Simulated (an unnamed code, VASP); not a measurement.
Given: the input of a run of the unnamed code on TiCo.

Contents of input.yaml:

```yaml
crystal:
  lattice:
    - [2.9457531915, 0.0, 0.0]
    - [0.0, 2.9457531915, 0.0]
    - [0.0, 0.0, 2.9457531915]
  atoms:
    - { symbol: Co, position: [0.5, 0.5, 0.5], spin: 2.0 }
    - { symbol: Ti, position: [0.0, 0.0, 0.0], spin: 1.0 }
hamiltonian:
  xc: pbe0
  pseudopotentials: { kind: paw }
magnetization:
  spin_polarized: true
kpoints:
  mp_grid: { grid: [4, 4, 4] }
scf:
  occupations: { method: fermi_dirac, width: 0.05 }
output:
  forces: true
  stress: true
  eigenvalues: true
```

Potentials or basis: unnamed-code PAW.

Run with:

```console
$ dft run input.yaml --threads 2 --pin off --max-ram 5632MiB --backend cpu --events-out ev --progress --plain --runs-dir out
```

Q: Translate it to VASP 6.6.1. Potentials there: VASP PAW PBE potentials, release 64 (Co, Ti_sv).

A: As run (the cutoff follows the program's own potentials):

File POSCAR:

```
TiCo
1.0
    2.9457531915      0.0000000000      0.0000000000
    0.0000000000      2.9457531915      0.0000000000
    0.0000000000      0.0000000000      2.9457531915
Co Ti
1 1
Direct
    0.5000000000      0.5000000000      0.5000000000
    0.0000000000      0.0000000000      0.0000000000
```

Contents of INCAR.step1:

```
SYSTEM = TiCo
PREC = Accurate ; ENCUT = 520
EDIFF = 1E-5 ; ISMEAR = -1
SIGMA = 0.05 ; LREAL = .False.
LASPH = .True. ; NELM = 150
ALGO = Normal ; ISIF = 2
LWAVE = .True. ; LCHARG = .False.
ISPIN = 2 ; MAGMOM = 2 1
LORBIT = 11 ; LMAXMIX = 4
NBANDS = 22 ; GGA = PE
```

INCAR.step2

```
SYSTEM = TiCo
PREC = Accurate ; ENCUT = 520
EDIFF = 1E-6 ; ISMEAR = -1
SIGMA = 0.05 ; LREAL = .False.
LASPH = .True. ; NELM = 150
ALGO = Normal ; ISIF = 2
LWAVE = .False. ; LCHARG = .False.
ISPIN = 2 ; MAGMOM = 2 1
LORBIT = 11 ; LMAXMIX = 4
GGA = PE ; LHFCALC = .True.
AEXX = 0.25 ; PRECFOCK = Normal
NBANDS = 22 ; ISTART = 1
```

Contents of KPOINTS:

```
regular mesh
0
Gamma
  4 4 4
  0 0 0
```

Potentials or basis: VASP PAW PBE potentials, release 64 (Co, Ti_sv).

Command:

```sh
$ cat potpaw_PBE.64/Co/POTCAR potpaw_PBE.64/Ti_sv/POTCAR > POTCAR
$ cp INCAR.step1 INCAR
$ mpirun -np 1 vasp_std > vasp.out
$ cp INCAR.step2 INCAR
$ mpirun -np 1 vasp_std > vasp.out
```

Both were run:

|  | VASP | unnamed code | unnamed code less VASP |
| --- | --- | --- | --- |
| gap on the k mesh at the Fermi level (eV) | none | none | - |
| pressure (GPa) | 8.7 | 9.4 | +0.72 |
| net moment per atom (μB) | 0.45 | 0.45 | 0.000 |
| size of the moment on the site where the two differ most (μB) | 1.52 | 1.59 | +0.068 |

Site moments also hang on the region over which each program counts them. A gap of «none» marks a metal or a gap that the smearing closes. VASP's potentials hold 21 valence electrons a cell and the unnamed code's 29, so a difference there can come from the potentials and not from the codes.

The k mesh is coarse, so the values compare programs but aren't converged. Noted on the unnamed code's run: the magnetic or orbital state may not be the lowest.

Time and hardware:

- unnamed code: 89 s of wall time on 2 threads of an Intel Xeon at 2.5 GHz (Skylake/Cascade Lake), started by `dft run input.yaml --threads 2 --pin off --max-ram 5632MiB --backend cpu --events-out ev --progress --plain --runs-dir out`.

Each run was timed once on a shared host, so it is rough. A run may also have computed things that aren't shown. The unnamed code was a development build. These times show the scale of the cost.
